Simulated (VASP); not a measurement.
Set up this calculation in VASP 6.6.1, as the native input.

* Task: single point
* Functional: PBE
* Potentials or basis: VASP PAW PBE potentials, release 64 (Rb_sv, Lu, Te)
* Cutoff: 520 eV
* k mesh: 6 × 6 × 6
* Occupations: gaussian, width 0.1 eV
* Spin: no spin polarisation
* Dipole correction: no
* Further INCAR settings: ALGO = Normal; EDIFF = 1e-06; NBANDS = 48

The structure of Rb3LuTe4 lies in POSCAR:

```
Rb3LuTe4
1.0
    6.8742075457      0.0000000000      0.0000000000
    0.0000000000      6.8742075457      0.0000000000
    0.0000000000      0.0000000000      6.8742075457
Rb Lu Te
3 1 4
Direct
    0.0000000000      0.0000000000      0.5000000000
    0.0000000000      0.5000000000      0.0000000000
    0.5000000000      0.0000000000      0.0000000000
    0.5000000000      0.5000000000      0.5000000000
    0.0000000000      0.0000000000      0.0000000000
    0.5000000000      0.5000000000      0.0000000000
    0.5000000000      0.0000000000      0.5000000000
    0.0000000000      0.5000000000      0.5000000000
```

The cell was generated, and may not be a known phase.

The input as run:

INCAR

```
ALGO     = Normal         # electronic algorithm
EDIFF    = 1E-6           # SCF threshold, eV
ENCUT    = 520            # plane-wave cutoff, eV
GGA      = PE             # functional
ISIF     = 2              # what is computed and relaxed
ISMEAR   = 0              # smearing method
LASPH    = T              # aspherical terms in the spheres
LCHARG   = F              # write CHGCAR
LREAL    = F              # projectors in reciprocal space
LWAVE    = F              # write WAVECAR
NBANDS   = 48             # bands
NELM     = 100            # most SCF steps
PREC     = Accurate       # precision mode
SIGMA    = 0.1            # smearing width, eV
```

KPOINTS

```
k-points
0
Gamma
  6 6 6
```

Potentials or basis: VASP PAW PBE potentials, release 64 (Rb_sv, Lu, Te).

Launch:

```sh
$ cat potpaw_PBE.64/Rb_sv/POTCAR potpaw_PBE.64/Lu/POTCAR potpaw_PBE.64/Te/POTCAR > POTCAR
$ mpirun -np 1 vasp_std > vasp.out
```

It gave:

The pressure is 0.0 GPa. The band gap on the k mesh is zero (bands 38 and 39 overlap by 0.68 eV).

Caveat: spin-orbit coupling is left out, which moves the levels of the heavy elements.

Run time: 9.7 min on 1 thread of Intel(R) Xeon(R) Platinum 8259CL CPU @ 2.50GHz (Skylake/Cascade Lake), with other jobs on the host, peak memory 0.58 GiB.
